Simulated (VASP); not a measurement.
# Al15CdN15 (a cell with a defect) in VASP: electric field gradients with PBE

Aim: the electric field gradients of Al15CdN15 (a cell with a defect) with PBE.

Program: VASP 6.6.1. These are calculated values, not measurements. Logs are shortened: lines on timing, memory, paths and dates and some standing lists are left out, and cuts for length are marked.

## 1. The cell of the first run

The cell holds a defect, 31 atoms: a = 6.260 Å, b = 6.260 Å, c = 10.035 Å, α = 90.00°, β = 90.00°, γ = 120.00°.

## 2. Electric field gradients, PBE, collinear spin

File INCAR:

```
PREC     = Accurate       # precision mode
ENCUT    = 520            # plane-wave cutoff, eV
EDIFF    = 1E-8           # SCF threshold, eV
ISMEAR   = -1             # smearing method
SIGMA    = 0.01           # smearing width, eV
LREAL    = Auto         
LASPH    = T              # aspherical terms in the spheres
NELM     = 150            # most SCF steps
ALGO     = Normal         # electronic algorithm
ISIF     = 2              # what is computed and relaxed
LWAVE    = F              # write WAVECAR
LCHARG   = F              # write CHGCAR
ISPIN    = 2              # spin polarisation
MAGMOM   = 0 0 0 0 0.01 0 0 0 0.01 0 0 0 0 0 0 0.04 0.04 0 0.08 0.03 0.02 0.02 0.02 0.03 0.02 0.02 0.02 0.04 0 0.01 0 # initial moments
LORBIT   = 11             # projections on sites
NUPDOWN  = 1.0            # fixed moment
GGA      = PE             # functional
LEFG     = T            
NELECT   = 131.0        
NBANDS   = 91             # bands
KPAR     = 2            
NCORE    = 2
```

File KPOINTS:

```
Automatic mesh
0
Gamma
  2 2 2
  0.5 0.5 0.5
```

File POSCAR:

```
Al15CdN15
1.0
    6.2595139128      0.0000000578      0.0000000000
   -3.1297570064      5.4208980350      0.0000000000
    0.0000000000      0.0000000000     10.0348065929
Al Cd N
15 1 15
Direct
    0.3308464466      0.1713347693      0.2112862347
    0.3359034596      0.1664533993      0.7572698724
    0.1635883654      0.3392572773      0.9946615419
    0.3358344275      0.6754911101      0.2488643251
    0.1530743005      0.8050359291      0.5080847232
    0.3367764789      0.6663912139      0.7527504064
    0.1621688021      0.8299717069      0.9987835119
    0.8270704241      0.1666160136      0.2487528696
    0.6985182438      0.3499321217      0.5081144531
    0.8357223416      0.1654346007      0.7528636060
    0.6726557571      0.3405110382      0.9988952131
    0.8302936417      0.6715765986      0.2506843136
    0.6637951839      0.8391270938      0.5024753234
    0.8321179515      0.6708321240      0.7524497489
    0.6660956221      0.8364895005      1.0007863426
    0.1990805784      0.3041203766      0.4892627074
    0.1632853534      0.3396820914      0.1885125087
    0.3335989905      0.1691433482      0.9491044581
    0.1714443778      0.3300098315      0.7082801402
    0.3452524032      0.6964018508      0.4343292988
    0.1616040299      0.8323923880      0.1902907957
    0.3333414925      0.6737588180      0.9416960570
    0.1693347386      0.8334843097      0.6926396822
    0.8065373339      0.1574334480      0.4342179364
    0.6693656394      0.3399312863      0.1903714316
    0.8290521595      0.1694655539      0.9418025959
    0.6692179759      0.3336180102      0.6926427094
    0.8313461932      0.6711595735      0.4415329772
    0.6673910915      0.8349201016      0.1886982290
    0.8312844815      0.6713792040      0.9400868518
    0.6682729335      0.8340141363      0.6914059813
```

Potentials or basis: VASP PAW PBE potentials, release 64 (Al, Cd, N).

Command:

```bash
$ cat potpaw_PBE.64/Al/POTCAR potpaw_PBE.64/Cd/POTCAR potpaw_PBE.64/N/POTCAR > POTCAR
$ mpirun -np 4 vasp_std > vasp.out
```

OUTCAR:

```text
PREC = Accurate
   ENCUT = 520
   EDIFF = 1E-8
   ISMEAR = -1
   LREAL = Auto
   LASPH = T
   NELM = 150
   ISIF = 2
   ISPIN = 2
   LORBIT = 11
   NUPDOWN = 1.0
   GGA = PE
   NELECT = 131.0

 ion  position               nearest neighbor table
   1  0.331  0.171  0.211-  17 1.84  25 1.85  21 1.85   7 2.82  11 2.82   3 2.83  16 3.14   4 3.14
                             8 3.14  12 3.15  12 3.16   8 3.16   4 3.16
   2  0.336  0.166  0.757-  19 1.84  23 1.92  27 1.92  18 1.93   3 3.03   7 3.03  11 3.04  16 3.07
                             6 3.13  10 3.13  14 3.13  10 3.13  14 3.13   6 3.13   5 3.18   9 3.18
   3  0.164  0.339  0.995-  26 1.89  22 1.89  18 1.90  17 1.95   1 2.83   6 3.01  10 3.01   2 3.03
                             7 3.08  11 3.08  15 3.13  15 3.13   8 3.14   4 3.14  11 3.18   7 3.18
   4  0.336  0.675  0.249-  20 1.86  21 1.89  29 1.90  17 1.92  15 3.07   8 3.07   7 3.08  13 3.10
                            12 3.11   5 3.11   3 3.14   1 3.14  12 3.15  16 3.16   1 3.16   8 3.18
   5  0.153  0.805  0.508-  20 1.81  23 1.86  28 1.88   9 2.85  16 3.00  14 3.01   6 3.02  13 3.10
                             4 3.11  12 3.12  13 3.18   2 3.18  16 3.29
   6  0.337  0.666  0.753-  19 1.88  22 1.90  31 1.90  23 1.91   3 3.01   5 3.02  15 3.06  13 3.07
                             7 3.08  14 3.09  10 3.12   2 3.13   2 3.13  10 3.14  14 3.17  16 3.30
   7  0.162  0.830  0.999-  22 1.87  30 1.89  18 1.91  21 1.92   1 2.82   2 3.03  14 3.05  11 3.06
                             6 3.08   3 3.08   4 3.08  12 3.10  15 3.13  15 3.13   3 3.18  11 3.20
   8  0.827  0.167  0.249-  24 1.86  25 1.89  29 1.90  17 1.92  15 3.07   4 3.07  11 3.08  13 3.10
                             9 3.11  12 3.11   3 3.14   1 3.14  12 3.15  16 3.16   1 3.16   4 3.18
   9  0.699  0.350  0.508-  24 1.81  27 1.86  28 1.87   5 2.85  16 3.00  14 3.01  10 3.02  13 3.09
                             8 3.11  12 3.12  13 3.18   2 3.18  16 3.29
  10  0.836  0.165  0.753-  19 1.87  26 1.90  31 1.90  27 1.91   3 3.01   9 3.02  15 3.06  13 3.07
                            11 3.08  14 3.08   6 3.12   2 3.13   2 3.13   6 3.14  14 3.17  16 3.31
  11  0.673  0.341  0.999-  26 1.87  30 1.89  18 1.90  25 1.92   1 2.82   2 3.04  14 3.05   7 3.06
                            10 3.08   8 3.08   3 3.08  12 3.10  15 3.13  15 3.13   3 3.18   7 3.20
  12  0.830  0.672  0.251-  29 1.87  21 1.90  25 1.90  28 1.92  15 3.08  11 3.10   7 3.10   4 3.11
                            13 3.11   8 3.11   9 3.12   5 3.12   8 3.15   4 3.15   1 3.15   1 3.16
  13  0.664  0.839  0.502-  24 1.86  20 1.86  31 1.90  28 1.92  10 3.07   6 3.07   9 3.09   5 3.10
                            14 3.10   8 3.10   4 3.10  12 3.11  16 3.15  16 3.16   5 3.18   9 3.18
  14  0.832  0.671  0.752-  31 1.88  30 1.88  27 1.92  23 1.92   9 3.01   5 3.01   7 3.05  11 3.05
                            15 3.07  10 3.08   6 3.09  13 3.10   2 3.13   2 3.13   6 3.17  10 3.17
  15  0.666  0.836  0.001-  29 1.89  30 1.89  22 1.90  26 1.90  10 3.06   6 3.06   8 3.07   4 3.07
                            14 3.07  12 3.08  11 3.13   7 3.13   3 3.13   3 3.13   7 3.13  11 3.13
  16  0.199  0.304  0.489-  19 2.22  20 2.22  24 2.22   5 3.00   9 3.00   2 3.07   1 3.14  13 3.15
                            13 3.16   4 3.16   8 3.16   9 3.29   5 3.29   6 3.30  10 3.31
  17  0.163  0.340  0.189-   1 1.84   4 1.92   8 1.92   3 1.95
  18  0.334  0.169  0.949-   3 1.90  11 1.90   7 1.91   2 1.93
  19  0.171  0.330  0.708-   2 1.84  10 1.87   6 1.88  16 2.22
  20  0.345  0.696  0.434-   5 1.81  13 1.86   4 1.86  16 2.22
  21  0.162  0.832  0.190-   1 1.85   4 1.89  12 1.90   7 1.92
  22  0.333  0.674  0.942-   7 1.87   3 1.89   6 1.90  15 1.90
  23  0.169  0.833  0.693-   5 1.86   6 1.91   2 1.92  14 1.92
  24  0.807  0.157  0.434-   9 1.81  13 1.86   8 1.86  16 2.22
  25  0.669  0.340  0.190-   1 1.85   8 1.89  12 1.90  11 1.92
  26  0.829  0.169  0.942-  11 1.87   3 1.89  10 1.90  15 1.90
  27  0.669  0.334  0.693-   9 1.86  10 1.91   2 1.92  14 1.92
  28  0.831  0.671  0.442-   9 1.87   5 1.88  12 1.92  13 1.92
  29  0.667  0.835  0.189-  12 1.87  15 1.89   4 1.90   8 1.90
  30  0.831  0.671  0.940-  14 1.88   7 1.89  11 1.89  15 1.89
  31  0.668  0.834  0.691-  14 1.88  13 1.90  10 1.90   6 1.90

  LATTYP: Found a hexagonal cell.
 ALAT       =     6.2595139128
 C/A-ratio  =     1.6031287306

  Lattice vectors:

 A1 = (   6.2595139128,   0.0000000578,   0.0000000000)
 A2 = (  -3.1297570064,   5.4208980350,   0.0000000000)
 A3 = (   0.0000000000,   0.0000000000,  10.0348065929)

Analysis of symmetry for initial positions (statically):
=====================================================================
 Subroutine PRICEL returns:
 Original cell was already a primitive cell.

 Routine SETGRP: Setting up the symmetry group for a
 hexagonal supercell.

 Subroutine GETGRP returns: Found  1 space group operations
 (whereof  1 operations were pure point group operations)
 out of a pool of 24 trial point group operations.

The static configuration has the point symmetry C_1 .

Analysis of symmetry for dynamics (positions and initial velocities):
[... 1187 lines left out ...]

 spin component 2

 k-point     1 :       0.2500    0.2500    0.2500
  band No.  band energies     occupation
      1      -8.8183      1.00000
      2      -8.4633      1.00000
      3      -8.2213      1.00000
      4      -8.0966      1.00000
      5      -7.9296      1.00000
      6      -7.7783      1.00000
[... 949 lines left out ...]
     76      11.9163      0.00000
     77      12.0411      0.00000
 [bands above 77 left out]

------------------------ aborting loop because EDIFF is reached ----------------------------------------

  FORCE on cell =-STRESS in cart. coord.  units (eV):
  Direction    XX          YY          ZZ          XY          YZ          ZX
  --------------------------------------------------------------------------------------
  -------------------------------------------------------------------------------------
  Total       -1.9013449     -0.9248843      0.9945279      0.9188230     -1.2917347      2.2189126
  in kB       -8.9464476     -4.3518823      4.6795782      4.3233616     -6.0780331     10.4407073
  external PRESSURE =      -2.8729172 kB  Pullay stress =       0.0000000 kB

 VOLUME and BASIS-vectors are now :
 -----------------------------------------------------------------------------
  energy-cutoff  :      520.00
  volume of cell :      340.50
      direct lattice vectors                 reciprocal lattice vectors
     6.259513913  0.000000058  0.000000000     0.159756813  0.092235641  0.000000000
    -3.129757006  5.420898035  0.000000000    -0.000000002  0.184471279  0.000000000
     0.000000000  0.000000000 10.034806593     0.000000000  0.000000000  0.099653141

 POSITION                                       TOTAL-FORCE (eV/Angst)
 -----------------------------------------------------------------------------------
      1.53470      0.92879      2.12022         0.193400     -0.141513     -0.048091
      1.58163      0.90233      7.59906         0.198989     -0.092731     -0.127847
     -0.03781      1.83908      9.98124        -0.123968      0.069936     -0.080133
     -0.01196      3.66177      2.49731         0.086194     -0.017850     -0.012434
     -1.56140      4.36402      5.09853         0.065454      0.131252     -0.074372
      0.02241      3.61244      7.55370         0.089849     -0.012014     -0.124583
[... 23 lines left out ...]
      3.10218      3.63948      9.43359         0.189970     -0.110201      0.061077
      1.57280      4.52111      6.93813        -0.172892      0.103538      0.035516
 -----------------------------------------------------------------------------------
    total drift:                               -0.017746      0.004466     -0.002880

  FREE ENERGIE OF THE ION-ELECTRON SYSTEM (eV)
  ---------------------------------------------------
  free  energy   TOTEN  =      -226.5597166778 eV

  energy  without entropy=     -226.5597166757  energy(sigma->0) =     -226.55971668

 Electric field gradients (V/A^2)
---------------------------------------------------------------------
 ion       V_xx      V_yy      V_zz      V_xy      V_xz      V_yz
---------------------------------------------------------------------
   1     -40.515   -38.467    78.982     1.425    -0.190     0.141
   2      -9.242     0.812     8.430     8.827    -1.041     0.449
   3      -7.601    -9.247    16.848    -1.423    -2.442     1.417
   4      -2.673     6.319    -3.646    -1.024     0.845    -2.449
   5     -35.781    54.199   -18.418     1.078    10.280   -28.504
   6       2.927    -7.616     4.689    -1.177     2.694     0.629
[... 23 lines left out ...]
  30       0.782     0.672    -1.454    -0.122     0.526    -0.467
  31      -0.690     0.587     0.104     1.138    -0.379     0.221
---------------------------------------------------------------------

 Electric field gradients after diagonalization (V/A^2)
 (convention: |V_zz| > |V_xx| > |V_yy|)
----------------------------------------------------------------------
 ion       V_xx      V_yy      V_zz     asymmetry (V_yy - V_xx)/ V_zz
----------------------------------------------------------------------
   1     -41.246   -37.736    78.982       0.044
   2       8.493     5.936   -14.429       0.177
   3     -10.068    -7.112    17.181       0.172
   4      -4.430    -2.604     7.034       0.259
   5     -42.806   -21.300    64.106       0.335
   6       6.645     1.172    -7.817       0.700
[... 23 lines left out ...]
  30       1.056     0.596    -1.651       0.279
  31       1.254     0.225    -1.479       0.695
----------------------------------------------------------------------

           NMR quadrupolar parameters

 Cq : quadrupolar parameter    Cq=e*Q*V_zz/h
 eta: asymmetry parameters     (V_yy - V_xx)/ V_zz
 Q  : nuclear electric quadrupole moment in mb (millibarn)
----------------------------------------------------------------------
 ion       Cq(MHz)       eta       Q (mb)
----------------------------------------------------------------------
   1       0.191       0.044       1.000
   2      -0.035       0.177       1.000
   3       0.042       0.172       1.000
   4       0.017       0.259       1.000
   5       0.155       0.335       1.000
   6      -0.019       0.700       1.000
[... 23 lines left out ...]
  30      -0.004       0.279       1.000
  31      -0.004       0.695       1.000
----------------------------------------------------------------------

 total charge

# of ion       s       p       d       tot
------------------------------------------
    1        0.385   0.421   0.000   0.806
    2        0.363   0.427   0.000   0.790
    3        0.363   0.427   0.000   0.790
    4        0.364   0.432   0.000   0.796
    5        0.386   0.422   0.000   0.808
    6        0.366   0.433   0.000   0.799
[... 23 lines left out ...]
   30        1.223   2.635   0.000   3.859
   31        1.222   2.630   0.000   3.852
--------------------------------------------------
tot         24.398  46.086   9.532  80.017

 magnetization (x)

# of ion       s       p       d       tot
------------------------------------------
    1       -0.000   0.007   0.000   0.006
    2        0.001  -0.001   0.000   0.000
    3        0.000   0.002   0.000   0.002
    4       -0.000  -0.000   0.000  -0.000
    5        0.004   0.017   0.000   0.021
    6       -0.000   0.001   0.000   0.001
[... 23 lines left out ...]
   30        0.000   0.005   0.000   0.005
   31        0.000   0.001   0.000   0.001
--------------------------------------------------
tot          0.058   0.390   0.007   0.455
```

It took 13 min on 4 MPI ranks of Intel Xeon Platinum 8375C at 2.90GHz (Ice Lake), shared host; peak memory 0.51 GiB.

What came out:

```yaml
Free_energy: -226.5597 eV
Largest_force: 0.405 eV/Å
Net_moment: 1.00 μB per cell
Site_moments: Al +0.01, +0.00, -0.00, +0.02 (each value once); Cd +0.10; N +0.03, +0.00, +0.07, +0.01, +0.02 (each value once) μB
Largest_electric_field_gradient_by_atom: Al +79.0, -14.4, +17.2, +7.0, +64.1, -7.8, +12.2, +6.9, +64.6, -8.0, +12.1, -8.2, +12.5, -8.3, -1.6; Cd +70.6; N +9.3, +8.3, +30.5, +29.4, +7.7, +2.4, -6.2, +29.3, +7.6, +2.5, -12.0, -5.1, -1.7, -1.5 (each value once) V/Å²
Valence_electrons_inside_the_program's_atomic_spheres: Al 0.81, 0.79, 0.80 (each value once); Cd 10.38; N 3.83, 3.84, 3.81, 3.85, 3.86 (each value once)
```

Forces on the atoms (eV/Å):
```
Al   0.193 -0.142 -0.048
Al   0.199 -0.093 -0.128
Al  -0.124  0.070 -0.080
Al   0.086 -0.018 -0.012
Al   0.065  0.131 -0.074
Al   0.090 -0.012 -0.125
Al  -0.126  0.092 -0.049
Al   0.078 -0.072 -0.009
Al  -0.093 -0.141 -0.054
Al   0.028 -0.072 -0.126
Al  -0.138  0.058 -0.063
Al   0.107 -0.059 -0.104
Al  -0.141  0.068 -0.099
Al   0.146 -0.100 -0.101
Al  -0.106  0.066 -0.071
Cd   0.140 -0.090 -0.082
N   -0.182  0.080  0.119
N    0.168 -0.103  0.162
N   -0.127  0.125  0.363
N    0.032  0.036 -0.012
N   -0.113  0.213 -0.067
N    0.179 -0.173  0.076
N   -0.147  0.061  0.203
N   -0.009 -0.039 -0.008
N   -0.221  0.051 -0.070
N    0.230 -0.081  0.082
N   -0.126  0.070  0.204
N    0.039 -0.007  0.025
N   -0.144  0.088  0.052
N    0.190 -0.110  0.061
N   -0.173  0.104  0.036
```

Electric field gradients, principal values (V/Å²):
```csv
atom,least,middle,greatest (by size)
1 Al,-37.736,-41.246,78.982
2 Al,5.936,8.493,-14.429
3 Al,-7.112,-10.068,17.181
4 Al,-2.604,-4.430,7.034
5 Al,-21.300,-42.806,64.106
6 Al,1.172,6.645,-7.817
7 Al,-1.671,-10.492,12.163
8 Al,-2.628,-4.313,6.941
9 Al,-21.545,-43.080,64.625
10 Al,1.178,6.840,-8.018
11 Al,-1.747,-10.384,12.131
12 Al,0.847,7.321,-8.167
13 Al,-1.558,-10.948,12.506
14 Al,0.282,7.998,-8.280
15 Al,0.021,1.559,-1.579
16 Cd,-28.978,-41.648,70.626
17 N,-3.085,-6.249,9.334
18 N,-1.896,-6.404,8.300
19 N,-14.776,-15.710,30.486
20 N,-11.892,-17.511,29.403
21 N,-0.778,-6.875,7.653
22 N,-0.332,-2.027,2.359
23 N,0.569,5.610,-6.179
24 N,-11.798,-17.461,29.260
25 N,-0.787,-6.799,7.586
26 N,-0.325,-2.146,2.471
27 N,0.659,5.556,-6.215
28 N,0.406,11.639,-12.045
29 N,1.747,3.310,-5.058
30 N,0.596,1.056,-1.651
31 N,0.225,1.254,-1.479
```

Caveat: the k points lie up to 0.58 Å⁻¹ apart; the cell carries a net charge on a neutralising background, which shifts energy and pressure; the cell is charged against a uniform background, so pressure and absolute levels hang on convention; without QUAD_EFG the Cq values of the log hold for a quadrupole moment of 1 mb, not for the nuclei; the total moment is fixed, so each spin has its own Fermi level and the state may be an excited one.
